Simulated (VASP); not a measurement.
Wanted: the native input for a VASP 6.6.1 run.

```
Task                   : single point
Functional             : LDA
Potentials or basis    : VASP PAW LDA potentials, release 64 (Ni, O)
Cutoff                 : 600 eV
k mesh                 : 8 × 8 × 8
Occupations            : gaussian, width 0.05 eV
Spin                   : no spin polarisation
Hubbard terms          : Ni d U = 3.0 eV
Dipole correction      : no
Further INCAR settings : ALGO = Normal; EDIFF = 1e-06; NBANDS = 24
```

The structure of NiO lies in POSCAR:

```
NiO
1.0
    2.7830607900      0.0000000000      0.0000000000
   -1.3915303900      2.4102013400      2.7161294400
    0.0000000000      0.0000000000      5.4322588800
Ni O
2 2
Direct
    0.0000000000      0.0000000000      0.0000000000
    0.0000000000      0.0000000000      0.5000000000
    0.6666666667      0.3333333333      0.0833333333
    0.6666666667      0.3333333333      0.5833333333
```

These files were run (other wordings do the same):

INCAR

```
PREC = Accurate
ENCUT = 600
EDIFF = 1E-6
ISMEAR = 0
SIGMA = 0.05
LREAL = F
LASPH = T
NELM = 200
ALGO = Normal
ISIF = 2
LWAVE = F
LCHARG = T
LMAXMIX = 4
LDAU = T
LDAUTYPE = 2
LDAUL = 2 -1
LDAUU = 3 0
LDAUJ = 0 0
LDAUPRINT = 1
GGA = CA
LELF = T
LVHAR = T
NBANDS = 24
GGA_COMPAT = F
```

KPOINTS

```
Automatic mesh
0
Gamma
  8 8 8
```

Potentials or basis: VASP PAW LDA potentials, release 64 (Ni, O).

Command:

```console
$ cat potpaw_LDA.64/Ni/POTCAR potpaw_LDA.64/O/POTCAR > POTCAR
$ mpirun -np 1 vasp_std > vasp.out
```

Results of the run:

The pressure is -24.1 GPa. The largest force is 0.045 eV/Å and the band gap on the k mesh is zero (bands 16 and 17 overlap by 0.36 eV).

Caveat: the stress differs along the axes, from -30 to -21 GPa; the run has no spin polarisation; U without spin polarisation on a metal has little footing.

Wall time 3.6 min on 1 thread of Oxide Virtual Turin-like Processor (shared host), peak memory 0.19 GiB.
